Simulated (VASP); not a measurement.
A run of VASP 6.6.1:

File INCAR:

```
SYSTEM = CdS
ALGO = Normal
EDIFF = 1E-6
ENCUT = 630
GGA = PS
GGA_COMPAT = .False.
ISIF = 2
ISMEAR = -1
LASPH = .True.
LCHARG = .False.
LORBIT = 11
LORBMOM = .True.
LREAL = .False.
LSORBIT = .True.
LWAVE = .False.
MAGMOM = 0 0 0 0 0 0
NBANDS = 38
NELM = 200
PREC = Accurate
SIGMA = 0.05
```

The input KPOINTS:

```
k-points
0
Gamma
  5 5 4
  0 0 0
```

The input POSCAR:

```
CdS
1.0
    4.2611695877      0.0000000000      0.0000000000
   -2.1305847939      3.6902811128      0.0000000000
    0.0000000000      0.0000000000      5.8041729400
Cd S
1 1
Direct
    0.0000000000      0.0000000000      0.4426919200
    0.6666666667      0.3333333333      0.4343080800
```

Potentials or basis: VASP PAW PBE potentials, release 64 (Cd_sv_GW, S).

Run with:

```bash
$ cat potpaw_PBE.64/Cd_sv_GW/POTCAR potpaw_PBE.64/S/POTCAR > POTCAR
$ mpirun -np 1 vasp_ncl > vasp.out
```

Hardware: 1 thread of AMD EPYC 7R43 64-Core Processor (Zen 3), with other jobs on the host.

**Question.** How long does it take, and how much memory?

**Answer.** Run time: 5.3 min on 1 thread of AMD EPYC 7R43 64-Core Processor (Zen 3), with other jobs on the host, peak memory 0.54 GiB. Counts: scf iterations 15, k points 28.
